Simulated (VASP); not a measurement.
# NaTiO2 (C2/m) in VASP: single point with LDA

Aim: the single point of NaTiO2 with LDA.

Everything below comes from runs of VASP 6.6.1. Logs are shortened: lines on timing, memory, paths and dates and some standing lists are left out, and cuts for length are marked.

### 1 The cell of the first run

The structure is monoclinic, space group C2/m (No. 12). Conventional cell: a = 5.437 Å, b = 2.918 Å, c = 5.703 Å, α = 90.00°, β = 110.50°, γ = 90.00°. Within 2.6 Å of O (site symmetry m) lie 3 Ti at 1.99 to 2.21 Å and 3 Na at 2.34 to 2.39 Å. Within 2.6 Å of Ti (site symmetry 2/m) lie 6 O at 1.99 to 2.21 Å. Na (site symmetry 2/m) has 6 O at 2.34 to 2.39 Å and 6 Na at 2.92 to 3.09 Å and 6 Ti at 3.18 to 3.20 Å within 3.3 Å.

### 2 Single point, LDA

The input, INCAR:

```
SYSTEM = NaTiO2
  PREC = Accurate
  ENCUT = 600
  EDIFF = 1E-6
  ISMEAR = -1
  SIGMA = 0.1
  LREAL = .FALSE.
  LASPH = .TRUE.
  NELM = 120
  ALGO = Normal
  ISIF = 2
  LWAVE = .FALSE.
  LCHARG = .TRUE.
  GGA = CA
  LELF = .TRUE.
  LVHAR = .TRUE.
  NBANDS = 24
  GGA_COMPAT = .FALSE.
```

The input, KPOINTS:

```
regular mesh
0
G
  7 7 7
  0 0 0
```

The input, POSCAR:

```
NaTiO2
1.0
    0.0000000000      2.9176014000      0.0000000000
    2.7186745300     -1.4588007000      0.0000000000
   -0.7215860900      1.4588007000     -5.3414549100
O Ti Na
2 1 1
Direct
    0.2780000000      0.7610000000      0.2050000000
    0.7220000000      0.2390000000      0.7950000000
    0.0000000000      0.0000000000      0.0000000000
    0.5000000000      0.5000000000      0.5000000000
```

Potentials or basis: VASP PAW LDA potentials, release 64 (O, Ti_sv, Na_pv).

On the command line:

```console
$ cat potpaw_LDA.64/O/POTCAR potpaw_LDA.64/Ti_sv/POTCAR potpaw_LDA.64/Na_pv/POTCAR > POTCAR
$ mpirun -np 1 vasp_std > vasp.out
```

OUTCAR:

```text
SYSTEM = NaTiO2
   PREC = Accurate
   ENCUT = 600
   EDIFF = 1E-6
   ISMEAR = -1
   LREAL = .FALSE.
   LASPH = .TRUE.
   NELM = 120
   ISIF = 2
   GGA = CA

 ion  position               nearest neighbor table
   1  0.278  0.761  0.205-   3 1.99   3 1.99   3 2.21   4 2.34   4 2.34
   2  0.722  0.239  0.795-   3 1.99   3 1.99   3 2.21   4 2.34   4 2.34
   3  0.000  0.000  0.000-   1 1.99   2 1.99   2 1.99   1 1.99   2 2.21   1 2.21
   4  0.500  0.500  0.500-   1 2.34   2 2.34   2 2.34   1 2.34

  LATTYP: Found a base centered monoclinic cell.
 ALAT       =     5.4373490600
 B/A-ratio  =     0.5365852675
 C/A-ratio  =     1.0487808147
 COS(beta)  =    -0.3502074248

  Lattice vectors:

 A1 = (  -2.7186745300,  -1.4588007000,   0.0000000000)
 A2 = (  -2.7186745300,   1.4588007000,   0.0000000000)
 A3 = (   1.9970884400,   0.0000000000,  -5.3414549100)

Analysis of symmetry for initial positions (statically):
=====================================================================
 Subroutine PRICEL returns:
 Original cell was already a primitive cell.

 Routine SETGRP: Setting up the symmetry group for a
 base centered monoclinic supercell.

 Subroutine GETGRP returns: Found  4 space group operations
 (whereof  4 operations were pure point group operations)
 out of a pool of  4 trial point group operations.

The static configuration has the point symmetry C_2h.

Analysis of symmetry for dynamics (positions and initial velocities):
=====================================================================
 Subroutine PRICEL returns:
 Original cell was already a primitive cell.

 Routine SETGRP: Setting up the symmetry group for a
 base centered monoclinic supercell.

 Subroutine GETGRP returns: Found  4 space group operations
 (whereof  4 operations were pure point group operations)
 out of a pool of  4 trial point group operations.

The dynamic configuration has the point symmetry C_2h.

 Subroutine INISYM returns: Found  4 space group operations
 (whereof  4 operations are pure point group operations),
 and found     1 'primitive' translations

----------------------------------------------------------------------------------------

                                     Primitive cell

  volume of cell :      42.3685

  direct lattice vectors                    reciprocal lattice vectors
     0.000000000  2.917601400  0.000000000     0.183913151  0.342747299  0.068762319
     2.718674530 -1.458800700  0.000000000     0.367826302  0.000000000 -0.049690271
    -0.721586090  1.458800700 -5.341454910     0.000000000  0.000000000 -0.187214910

  length of vectors
     2.917601400  3.085334776  5.583898864     0.395003816  0.371167498  0.187214910

  position of ions in fractional coordinates (direct lattice)
     0.278000000  0.761000000  0.205000000
     0.722000000  0.239000000  0.795000000
     0.000000000  0.000000000  0.000000000
     0.500000000  0.500000000  0.500000000

  ion indices of the primitive-cell ions
   primitive index   ion index
                 1           1
                 2           2
                 3           3
                 4           4

----------------------------------------------------------------------------------------

 KPOINTS: regular mesh

Automatic generation of k-mesh.
 Grid dimensions read from file:
 generate k-points for:    7    7    7

 Generating k-lattice:

  Cartesian coordinates                     Fractional coordinates (reciprocal lattice)
     0.026273307  0.048963900  0.009823188     0.142857143  0.000000000 -0.000000000
     0.052546615  0.000000000 -0.007098610     0.000000000  0.142857143  0.000000000
     0.000000000  0.000000000 -0.026744987     0.000000000  0.000000000  0.142857143

  Length of vectors
     0.056429117  0.053023928  0.026744987

  Shift w.r.t. Gamma in fractional coordinates (k-lattice)
     0.000000000  0.000000000  0.000000000

 Subroutine IBZKPT returns following result:
 ===========================================

 Found    100 irreducible k-points:

 Following reciprocal coordinates:
            Coordinates               Weight
  0.000000  0.000000  0.000000      1.000000
  0.142857  0.000000 -0.000000      4.000000
  0.285714  0.000000 -0.000000      4.000000
  0.428571  0.000000  0.000000      4.000000
  0.000000  0.142857  0.000000      2.000000
  0.142857  0.142857 -0.000000      4.000000
[... 16 lines left out ...]
 -0.428571  0.428571  0.000000      4.000000
 -0.285714  0.428571 -0.000000      4.000000
 [... further k-points ...]
   k-points           NKPTS =    100   k-points in BZ     NKDIM =    100   number of bands    NBANDS=     24
   number of dos      NEDOS =    301   number of ions     NIONS =      4
   total plane-waves  NPLWV =  32256
   dimension x,y,z NGX =    24 NGY =   28 NGZ =   48
   dimension x,y,z NGXF=    48 NGYF=   56 NGZF=   96
   ions per type =               2   1   1
   NGX,Y,Z   is equivalent  to a cutoff of  13.68, 15.09, 14.29 a.u.
   NGXF,Y,Z  is equivalent  to a cutoff of  27.35, 30.17, 28.58 a.u.
 SYSTEM =  NaTiO2
   PREC   = accura    normal or accurate (medium, high low for compatibility)
   ISTART =      0    job   : 0-new  1-cont  2-samecut
   ICHARG =      2    charge: 1-file 2-atom 10-const
   ISPIN  =      1    spin polarized calculation?
   LNONCOLLINEAR =      F non collinear calculations
   LSORBIT =      F    spin-orbit coupling
   LASPH  =      T    aspherical Exc in radial PAW
   ENCUT  =  600.0 eV  44.10 Ry    6.64 a.u.   5.83  6.16 11.15*2*pi/ulx,y,z
   NELM   =    120;   NELMIN=  2; NELMDL= -5     # of ELM steps
   EDIFF  = 0.1E-05   stopping-criterion for ELM
   LREAL  =      F    real-space projection
   EDIFFG = 0.1E-04   stopping-criterion for IOM
   NSW    =      0    number of steps for IOM
   IBRION =     -1    ionic relax: 0-MD 1-quasi-New 2-CG
   NFREE  =      0    steps in history (QN), initial steepest desc. (CG)
   ISIF   =      2    stress and relaxation
   ISYM   =      2    0-nonsym 1-usesym 2-fastsym
   POTIM  = 0.5000    time-step for ionic-motion
   TEBEG  =    0.0;   TEEND  =   0.0 temperature during run
   PSTRESS=    0.0 pullay stress
   NELECT =      31.0000    total number of electrons
   NUPDOWN=      -1.0000    fix difference up-down
   EMIN   =  10.00;   EMAX   =-10.00  energy-range for DOS
   EFERMI =   0.00;   METHOD = LEGACY
   ISMEAR =    -1;   SIGMA  =   0.10  broadening in eV -4-tet -1-fermi 0-gaus
   EFERMI_NEDOS =   21; number of points for ismear=-14 and -15
   IALGO  =     38    algorithm
   IMIX   =      4    mixing-type and parameters
     AMIX     =   0.40;   BMIX     =  1.00
     AMIX_MAG =   1.60;   BMIX_MAG =  1.00
  volume/ion in A,a.u.               =      10.59        71.48
  Fermi-wavevector in a.u.,A,eV,Ry     =   1.475190  2.787704 29.608782  2.176184
  Thomas-Fermi vector in A             =   2.589869
   LORBIT       =      0    0 simple, 1 ext, 2 COOP (PROOUT), +10 PAW based schemes
   GGA     = CA    functional components
   LHFCALC =     F    Hartree Fock is set to
   AEXX    =    0.0000 exact exchange contribution
   IVDW    =     0    specifies the selected vdW correction
   LEPSILON=     F    determine dielectric tensor
   LRPA    =     F    only Hartree local field effects (RPA)
 non-spin polarized calculation
  energy-cutoff  :      600.00
  volume of cell :       42.37
 maximum number of plane-waves:      1427
   NGX = 11   NGY = 13   NGZ = 23

 number of electron      30.9999996 magnetization

 Free energy of the ion-electron system (eV)
  ---------------------------------------------------
  ext. energy  EPLUGINS =         0.00000000
  ---------------------------------------------------
  free energy    TOTEN  =       -31.65557260 eV

  energy without entropy =      -31.57811705  energy(sigma->0) =      -31.61684482

 E-fermi :   7.2226     XC(G=0): -11.7402

 val. band max:        7.2120752859   @ k =   0.0000   0.2857   0.0000
 cond. band min:       7.2265752098   @ k =  -0.2857  -0.1429   0.1429
 fundamental gap:      0.0144999239
 Fermi energy:         7.2226135312

 k-point     1 :       0.0000    0.0000    0.0000
  band No.  band energies     occupation
      1     -50.4190      2.00000
      2     -27.0905      2.00000
      3     -26.9419      2.00000
      4     -26.8923      2.00000
      5     -17.3580      2.00000
      6     -17.2127      2.00000
[... 16 lines left out ...]
     23      15.1689      0.00000
     24      21.0090      0.00000

 k-point     2 :       0.1429    0.0000   -0.0000
  band No.  band energies     occupation
      1     -50.4046      2.00000
      2     -27.0679      2.00000
      3     -27.0530      2.00000
      4     -26.9119      2.00000
      5     -17.3404      2.00000
      6     -17.2565      2.00000
[... 16 lines left out ...]
     23      15.4556      0.00000
     24      19.8040      0.00000

 k-point     3 :       0.2857    0.0000   -0.0000
  band No.  band energies     occupation
      1     -50.3722      2.00000
      2     -27.3140      2.00000
      3     -27.0137      2.00000
      4     -26.9382      2.00000
      5     -17.3823      2.00000
      6     -17.2964      2.00000
[... 16 lines left out ...]
     23      16.1796      0.00000
     24      18.2053      0.00000
[... 514 lines left out ...]
 k-point    23 :      -0.4286    0.4286    0.0000
  band No.  band energies     occupation
      1     -50.3460      2.00000
      2     -27.5121      2.00000
      3     -27.0140      2.00000
      4     -26.9183      2.00000
      5     -17.4734      2.00000
      6     -17.2687      2.00000
[... 16 lines left out ...]
     23      16.1409      0.00000
     24      17.1219      0.00000

 k-point    24 :      -0.2857    0.4286   -0.0000
  band No.  band energies     occupation
      1     -50.3588      2.00000
      2     -27.3554      2.00000
      3     -27.0780      2.00000
      4     -26.9375      2.00000
      5     -17.4119      2.00000
      6     -17.2835      2.00000
[... 16 lines left out ...]
     23      15.9606      0.00000
     24      17.4635      0.00000

 [... further k-points ...]

------------------------ aborting loop because EDIFF is reached ----------------------------------------

  FORCE on cell =-STRESS in cart. coord.  units (eV):
  Direction    XX          YY          ZZ          XY          YZ          ZX
  --------------------------------------------------------------------------------------
  -------------------------------------------------------------------------------------
  Total       -4.1281561      0.4850993      0.0883806     -0.0000000     -0.0000000      1.5641866
  in kB     -156.1075655     18.3441886      3.3421403     -0.0000000     -0.0000000     59.1502233
  external PRESSURE =     -44.8070789 kB  Pullay stress =       0.0000000 kB

 VOLUME and BASIS-vectors are now :
 -----------------------------------------------------------------------------
  energy-cutoff  :      600.00
  volume of cell :       42.37
      direct lattice vectors                 reciprocal lattice vectors
     0.000000000  2.917601400  0.000000000     0.183913151  0.342747299  0.068762319
     2.718674530 -1.458800700  0.000000000     0.367826302  0.000000000 -0.049690271
    -0.721586090  1.458800700 -5.341454910     0.000000000  0.000000000 -0.187214910

 POSITION                                       TOTAL-FORCE (eV/Angst)
 -----------------------------------------------------------------------------------
      1.92099     -0.00000     -1.09500        -0.691435      0.000000     -0.430183
      0.07610      2.91760     -4.24646         0.691435     -0.000000      0.430183
      0.00000      0.00000      0.00000        -0.000000      0.000000      0.000000
      0.99854      1.45880     -2.67073        -0.000000      0.000000      0.000000
 -----------------------------------------------------------------------------------
    total drift:                                0.000000     -0.000000     -0.000000

  FREE ENERGIE OF THE ION-ELECTRON SYSTEM (eV)
  ---------------------------------------------------
  free  energy   TOTEN  =       -31.6555726024 eV

  energy  without entropy=      -31.5781170461  energy(sigma->0) =      -31.61684482
```

Run time: 3.3 min. Hardware: 1 thread of Intel Xeon 8259CL, shared host; peak memory 0.24 GiB.

Results:

* Free energy: -31.6556 eV
* Pressure: -4.5 GPa
* Largest force: 0.814 eV/Å
* Band gap on the k mesh: zero (an odd number of electrons rules out a gap without spin polarisation)

Forces on the atoms (eV/Å):
```
O   -0.691  0.000 -0.430
O    0.691  0.000  0.430
Ti   0.000  0.000  0.000
Na   0.000  0.000  0.000
```

Caveat: the stress differs along the axes, from -16 to 2 GPa; an odd number of electrons without spin polarisation forces a metal; a magnetic or distorted state may lie lower; semilocal functionals often make such compounds metallic where correlation or magnetic order opens a gap, which also shifts bond lengths.
